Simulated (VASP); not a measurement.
# CrBrO (Pmmn) in VASP: notebook, part 2 of 2

VASP 6.6.1. The steps go on from the part before.

**4. Relaxation of cell and atoms, LDA**

This run uses another cell than the first one, of 17.05 Å³/atom.

INCAR

```
SYSTEM = CrBrO
PREC = Accurate ; ENCUT = 600
EDIFF = 1E-6 ; ISMEAR = -1
SIGMA = 0.1 ; LREAL = .False.
LASPH = .True. ; NELM = 60
ALGO = Normal ; ISIF = 3
LWAVE = .False. ; LCHARG = .False.
GGA = CA ; IBRION = 2
NSW = 60 ; EDIFFG = -0.01
```

KPOINTS

```
Automatic mesh
0
Gamma
  5 6 2
  0 0 0
```

POSCAR

```
CrBrO
1.0
    3.8368800000      0.0000000000      0.0000000000
    0.0000000000      3.2101470000      0.0000000000
    0.0000000000      0.0000000000      8.3034740000
Cr O Br
2 2 2
Direct
    0.2500000000      0.2500000000      0.1020000000
    0.7500000000      0.7500000000      0.8980000000
    0.2500000000      0.7500000000      0.9650000000
    0.7500000000      0.2500000000      0.0350000000
    0.2500000000      0.7500000000      0.3200000000
    0.7500000000      0.2500000000      0.6800000000
```

Launch:

```bash
> cat potpaw_LDA.64/Cr_pv/POTCAR potpaw_LDA.64/O/POTCAR potpaw_LDA.64/Br/POTCAR > POTCAR
> mpirun -np 1 vasp_std > vasp.out
```

It took 23 min on 1 thread of AMD EPYC 7R13 (Zen 3), shared host; peak memory 0.22 GiB.

Results (log left out):

- Free energy: -43.4177 eV
- Relaxed volume: 15.07 Å³/atom
- Relaxed cell: a = 3.744 Å, b = 3.193 Å, c = 7.563 Å, α = 90.00°, β = 90.00°, γ = 90.00°
- Space group after relaxing (to 0.1 Å): Pmmn (No. 59)
- Energy gained by relaxing: 107.8 meV/atom
- Ionic steps: 28
- Pressure after relaxing: 0.0 GPa
- Largest force after relaxing: 0.009 eV/Å
- Band gap on the k mesh: zero (bands 25 and 26 overlap by 0.27 eV)

Forces in eV/Å, atoms in the order of the input:
```
Cr   0.000  0.000 -0.004
Cr   0.000  0.000  0.004
O    0.000  0.000  0.009
O    0.000  0.000 -0.009
Br   0.000  0.000 -0.001
Br   0.000  0.000  0.001
```

Stress tensor (GPa, compression positive):
```
 0.04  0.00  0.00
 0.00 -0.02  0.00
 0.00  0.00 -0.06
```

The path:
```
step  energy change (eV)  largest force (eV/Å)  pressure (GPa)  volume (Å³)
   1              0.0000                1.1195           -5.99       102.27
   2             -0.1709                0.7299            6.27        93.07
   3             -0.2265                0.6533            1.60        95.89
   4             -0.2882                0.4743           -0.04        96.59
   5             -0.2954                0.4425           -0.76        96.95
   6             -0.3540                0.5603           -1.21        96.81
   7             -0.4856                0.5891           -2.65        96.29
   8             -0.4904                0.6226           -3.27        96.00
   9             -0.4934                0.6127           -3.00        96.12
  10             -0.5368                0.4912           -1.69        94.59
  11             -0.5542                0.5750            0.03        92.68
  12             -0.5865                0.3727           -0.06        92.51
  13             -0.6121                0.1271           -0.14        92.18
  14             -0.6307                0.0698           -0.29        91.98
  15             -0.6444                0.0533           -0.41        91.59
  16             -0.6452                0.0562            0.22        91.14
  17             -0.6452                0.0558            0.12        91.20
  18             -0.6456                0.0375            0.00        91.22
  19             -0.6457                0.0450           -0.10        91.23
  20             -0.6460                0.0288           -0.06        91.13
  21             -0.6462                0.0125           -0.06        91.03
  22             -0.6464                0.0202           -0.09        90.84
  23             -0.6465                0.0171            0.12        90.62
  24             -0.6465                0.0173            0.11        90.63
  25             -0.6466                0.0078            0.06        90.59
  26             -0.6467                0.0186           -0.06        90.47
  27             -0.6467                0.0116           -0.05        90.50
  28             -0.6468                0.0087           -0.01        90.41
```

Final structure:
```
CELL_PARAMETERS angstrom
3.74419 0.00000 0.00000
0.00000 3.19292 0.00000
0.00000 0.00000 7.56258
ATOMIC_POSITIONS crystal
Cr 0.25000 0.25000 0.08321
Cr 0.75000 0.75000 0.91679
O 0.25000 0.75000 0.92309
O 0.75000 0.25000 0.07691
Br 0.25000 0.75000 0.32385
Br 0.75000 0.25000 0.67615
```

Levels at points of the mesh, in eV from the Fermi level:
```
           k point  band 23  band 24  band 25  band 26  band 27  band 28
(0.00, 0.00, 0.00)    -1.64    -0.98    -0.44    -0.12     0.04     0.13
(0.00, 0.50, 0.00)    -1.30    -1.30    -0.06    -0.06     0.30     0.30
(0.00, 0.00, 0.50)    -1.90    -0.96    -0.22    -0.11    -0.10     0.04
(0.00, 0.50, 0.50)    -1.26    -1.26    -0.13    -0.13     0.27     0.27
```

Caveat: the k points lie up to 0.42 Å⁻¹ apart in the final cell; the run has no spin polarisation; semilocal functionals often make such compounds metallic where correlation or magnetic order opens a gap, which also shifts bond lengths.

**5. Relaxation of cell and atoms, LDA**

This run uses another cell than the first one, of 17.05 Å³/atom.

INCAR

```
SYSTEM = CrBrO
PREC     = Accurate       ! precision mode
ENCUT    = 600            ! plane-wave cutoff, eV
EDIFF    = 1E-6           ! SCF threshold, eV
ISMEAR   = -1             ! smearing method
SIGMA    = 0.1            ! smearing width, eV
LREAL    = .FALSE.        ! projectors in reciprocal space
LASPH    = .TRUE.         ! aspherical terms in the spheres
NELM     = 80             ! most SCF steps
ALGO     = Normal         ! electronic algorithm
ISIF     = 3              ! what is computed and relaxed
LWAVE    = .FALSE.        ! write WAVECAR
LCHARG   = .FALSE.        ! write CHGCAR
IBRION   = 2              ! ionic algorithm
NSW      = 60             ! ionic steps
EDIFFG   = -0.01          ! ionic threshold
```

KPOINTS

```
regular mesh
0
G
  5 6 2
  0 0 0
```

POSCAR is that of step 4.

Potentials or basis: VASP PAW LDA potentials, release 64 (Cr_pv, O, Br).

Launch:

```bash
> cat potpaw_LDA.64/Cr_pv/POTCAR potpaw_LDA.64/O/POTCAR potpaw_LDA.64/Br/POTCAR > POTCAR
> mpirun -np 1 vasp_std > vasp.out
```

OUTCAR:

```text
SYSTEM = CrBrO
   PREC = Accurate
   ENCUT = 600
   EDIFF = 1E-6
   ISMEAR = -1
   LREAL = .FALSE.
   LASPH = .TRUE.
   NELM = 80
   ISIF = 3
   IBRION = 2
   NSW = 60
   EDIFFG = -0.01

 ion  position               nearest neighbor table
   1  0.250  0.250  0.102-   3 1.97   3 1.97   4 2.00   4 2.00   5 2.42   5 2.42   2 3.02   2 3.02
                             2 3.02   2 3.02
   2  0.750  0.750  0.898-   4 1.97   4 1.97   3 2.00   3 2.00   6 2.42   6 2.42   1 3.02   1 3.02
                             1 3.02   1 3.02
   3  0.250  0.750  0.965-   1 1.97   1 1.97   2 2.00   2 2.00
   4  0.750  0.250  0.035-   2 1.97   2 1.97   1 2.00   1 2.00
   5  0.250  0.750  0.320-   1 2.42   1 2.42
   6  0.750  0.250  0.680-   2 2.42   2 2.42

  LATTYP: Found a simple orthorhombic cell.
 ALAT       =     3.2101470000
 B/A-ratio  =     1.1952349846
 C/A-ratio  =     2.5866335716

  Lattice vectors:

 A1 = (   0.0000000000,  -3.2101470000,   0.0000000000)
 A2 = (   3.8368800000,   0.0000000000,   0.0000000000)
 A3 = (   0.0000000000,   0.0000000000,   8.3034740000)

Analysis of symmetry for initial positions (statically):
[... 184 lines left out ...]

------------------------ aborting loop because EDIFF is reached ----------------------------------------

  FORCE on cell =-STRESS in cart. coord.  units (eV):
  Direction    XX          YY          ZZ          XY          YZ          ZX
  --------------------------------------------------------------------------------------
  -------------------------------------------------------------------------------------
  Total       -6.7645632     -1.4479131     -3.2679015     -0.0000000      0.0000000      0.0000000
  in kB     -105.9710834    -22.6824573    -51.1937069     -0.0000000      0.0000000      0.0000000
  external PRESSURE =     -59.9490825 kB  Pullay stress =       0.0000000 kB
[... 101 lines left out ...]
  FREE ENERGIE OF THE ION-ELECTRON SYSTEM (eV)
  ---------------------------------------------------
  free  energy   TOTEN  =       -42.9973399026 eV

  energy  without entropy=      -42.6206336584  energy(sigma->0) =      -42.80898678

[... ionic steps 4 to 25 ...]

--------------------------------------- Ionic step       26  -------------------------------------------

 number of electron      50.0000001 magnetization

------------------------ aborting loop because EDIFF is reached ----------------------------------------
[... 75 lines left out ...]
--------------------------------------- Ionic step       28  -------------------------------------------

 number of electron      50.0000001 magnetization

 Free energy of the ion-electron system (eV)
  ---------------------------------------------------
  ext. energy  EPLUGINS =         0.00000000
  ---------------------------------------------------
  free energy    TOTEN  =       -43.41766340 eV

  energy without entropy =      -43.12068498  energy(sigma->0) =      -43.26917419

 E-fermi :   5.4879     XC(G=0): -11.0238

 val. band max:        5.4870808872   @ k =   0.0000   0.3333   0.0000
 cond. band min:       5.4885129996   @ k =   0.0000   0.3333   0.5000
 fundamental gap:      0.0014321124
 Fermi energy:         5.4878684109

 k-point     1 :       0.0000    0.0000    0.0000
  band No.  band energies     occupation
      1     -38.4990      2.00000
      2     -38.2953      2.00000
      3     -38.0790      2.00000
      4     -37.9432      2.00000
      5     -37.9145      2.00000
      6     -37.8445      2.00000
[... 814 lines left out ...]
  FREE ENERGIE OF THE ION-ELECTRON SYSTEM (eV)
  ---------------------------------------------------
  free  energy   TOTEN  =       -43.4176634048 eV

  energy  without entropy=      -43.1206849784  energy(sigma->0) =      -43.26917419

 reached required accuracy - stopping structural energy minimisation
```

OSZICAR:

```text
N       E                     dE             d eps       ncg     rms          rms(c)
DAV:   1     0.597839516024E+03    0.59784E+03   -0.29181E+04  1456   0.186E+03
DAV:   2     0.241352852893E+02   -0.57370E+03   -0.55363E+03  1544   0.483E+02
DAV:   3    -0.485326492092E+02   -0.72668E+02   -0.70955E+02  1914   0.161E+02
DAV:   4    -0.510484991765E+02   -0.25158E+01   -0.24194E+01  1762   0.284E+01
[... 272 lines left out ...]
DAV:   3    -0.434178329751E+02    0.44596E-03   -0.34420E-03  1772   0.608E-01    0.103E-01
DAV:   4    -0.434176807530E+02    0.15222E-03   -0.54891E-04  1802   0.228E-01    0.355E-02
DAV:   5    -0.434176649987E+02    0.15754E-04   -0.60480E-05  1932   0.443E-02    0.252E-02
DAV:   6    -0.434176639027E+02    0.10960E-05   -0.56969E-06  1620   0.176E-02    0.166E-02
DAV:   7    -0.434176634048E+02    0.49787E-06   -0.97617E-07   822   0.892E-03
  28 F= -.43417663E+02 E0= -.43269174E+02  d E =-.873675E-04
```

CONTCAR:

```text
CrBrO
   1.00000000000000
     3.7441905271642204    0.0000000000000000    0.0000000000000000
     0.0000000000000000    3.1929158110241391    0.0000000000000000
     0.0000000000000000    0.0000000000000000    7.5625808760739197
  Cr              O               Br
     2     2     2
Direct
     0.2500000000000000    0.2500000000000000    0.0832119207820431
     0.7500000000000000    0.7500000000000000    0.9167880792179569
     0.2500000000000000    0.7500000000000000    0.9230921404767082
     0.7500000000000000    0.2500000000000000    0.0769078595232919
     0.2500000000000000    0.7500000000000000    0.3238453357781024
     0.7500000000000000    0.2500000000000000    0.6761546642218975

  0.00000000E+00  0.00000000E+00  0.00000000E+00
  0.00000000E+00  0.00000000E+00  0.00000000E+00
  0.00000000E+00  0.00000000E+00  0.00000000E+00
  0.00000000E+00  0.00000000E+00  0.00000000E+00
  0.00000000E+00  0.00000000E+00  0.00000000E+00
  0.00000000E+00  0.00000000E+00  0.00000000E+00
```

Run time: 27 min. Hardware: 1 thread of AMD EPYC 7R13 (Zen 3), shared host; peak memory 0.23 GiB.

What came out:

```
Free energy                           : -43.4177 eV
Relaxed volume                        : 15.07 Å³/atom
Relaxed cell                          : a = 3.744 Å, b = 3.193 Å, c = 7.563 Å, α = 90.00°, β = 90.00°, γ = 90.00°
Space group after relaxing (to 0.1 Å) : Pmmn (No. 59)
Energy gained by relaxing             : 107.8 meV/atom
Ionic steps                           : 28
Pressure after relaxing               : 0.0 GPa
Largest force after relaxing          : 0.009 eV/Å
Band gap on the k mesh                : zero (bands 25 and 26 overlap by 0.27 eV)
```

Forces in eV/Å, atoms in the order of the input:
```
Cr   0.000  0.000 -0.004
Cr   0.000  0.000  0.004
O    0.000  0.000  0.009
O    0.000  0.000 -0.009
Br   0.000  0.000 -0.001
Br   0.000  0.000  0.001
```

Step by step:
| step | energy change (eV) | largest force (eV/Å) | pressure (GPa) | volume (Å³) |
| --- | --- | --- | --- | --- |
| 1 | 0.0000 | 1.1195 | -5.99 | 102.27 |
| 2 | -0.1709 | 0.7299 | 6.27 | 93.07 |
| 3 | -0.2265 | 0.6533 | 1.60 | 95.89 |
| 4 | -0.2882 | 0.4743 | -0.04 | 96.59 |
| 5 | -0.2954 | 0.4425 | -0.76 | 96.95 |
| 6 | -0.3540 | 0.5603 | -1.21 | 96.81 |
| 7 | -0.4856 | 0.5891 | -2.65 | 96.29 |
| 8 | -0.4904 | 0.6226 | -3.27 | 96.00 |
| 9 | -0.4934 | 0.6127 | -3.00 | 96.12 |
| 10 | -0.5368 | 0.4912 | -1.69 | 94.59 |
| 11 | -0.5542 | 0.5750 | 0.03 | 92.68 |
| 12 | -0.5865 | 0.3727 | -0.06 | 92.51 |
| 13 | -0.6121 | 0.1271 | -0.14 | 92.18 |
| 14 | -0.6307 | 0.0698 | -0.29 | 91.98 |
| 15 | -0.6444 | 0.0533 | -0.41 | 91.59 |
| 16 | -0.6452 | 0.0562 | 0.22 | 91.14 |
| 17 | -0.6452 | 0.0558 | 0.12 | 91.20 |
| 18 | -0.6456 | 0.0375 | 0.00 | 91.22 |
| 19 | -0.6457 | 0.0450 | -0.10 | 91.23 |
| 20 | -0.6460 | 0.0288 | -0.06 | 91.13 |
| 21 | -0.6462 | 0.0125 | -0.06 | 91.03 |
| 22 | -0.6464 | 0.0202 | -0.09 | 90.84 |
| 23 | -0.6465 | 0.0171 | 0.12 | 90.62 |
| 24 | -0.6465 | 0.0173 | 0.11 | 90.63 |
| 25 | -0.6466 | 0.0078 | 0.06 | 90.59 |
| 26 | -0.6467 | 0.0186 | -0.06 | 90.47 |
| 27 | -0.6467 | 0.0116 | -0.05 | 90.50 |
| 28 | -0.6468 | 0.0087 | -0.01 | 90.41 |

Final structure:
```cif
data_structure
_symmetry_space_group_name_H-M 'P 1'
_symmetry_Int_Tables_number 1
_cell_length_a 3.7442
_cell_length_b 3.1929
_cell_length_c 7.5626
_cell_angle_alpha 90.000
_cell_angle_beta 90.000
_cell_angle_gamma 90.000
_cell_volume 90.41
loop_
_atom_site_label
_atom_site_type_symbol
_atom_site_fract_x
_atom_site_fract_y
_atom_site_fract_z
_atom_site_occupancy
Cr1 Cr 0.25000 0.25000 0.08321 1
Cr2 Cr 0.75000 0.75000 0.91679 1
O1 O 0.25000 0.75000 0.92309 1
O2 O 0.75000 0.25000 0.07691 1
Br1 Br 0.25000 0.75000 0.32385 1
Br2 Br 0.75000 0.25000 0.67615 1
```

Caveat: the k points lie up to 0.42 Å⁻¹ apart in the final cell; the run has no spin polarisation; semilocal functionals often make such compounds metallic where correlation or magnetic order opens a gap, which also shifts bond lengths. Zero-point motion and thermal expansion aren't in these numbers.

**6. Overview**

```csv
task,level,U,cell,cutoff (eV),gap on the mesh (eV),pressure (GPa),largest force (eV/Å)
single point,LDA,-,"a = 3.743, b = 3.190, c = 7.601 Å, 6 atoms, atomic positions A",520,none,0.5,0.07
single point,LDA+U,Cr d U = 4.0 eV,"a = 3.589, b = 3.446, c = 7.739 Å, 6 atoms, atomic positions B",520,none,2.4,0.23
relaxation of cell and atoms,LDA,-,"relaxed from a = 3.837, b = 3.210, c = 8.303 Å, 6 atoms, atomic positions C",600,none,0.0,0.01
```

Alike in all rows: potentials or basis VASP PAW LDA potentials, release 64 (Cr_pv, O, Br); no spin polarisation; k mesh 5 × 6 × 2; smearing fermi-dirac 0.1 eV.

Caveats: all runs use coarse meshes; the run has no spin polarisation; semilocal functionals often make such compounds metallic where correlation or magnetic order opens a gap, which also shifts bond lengths (at least some runs); U without spin polarisation on a metal has little footing (at least some runs).

Absolute energies hang on the potentials; compare differences alone.

The gap in the log of VASP goes by the Fermi energy; the results here count the filled bands.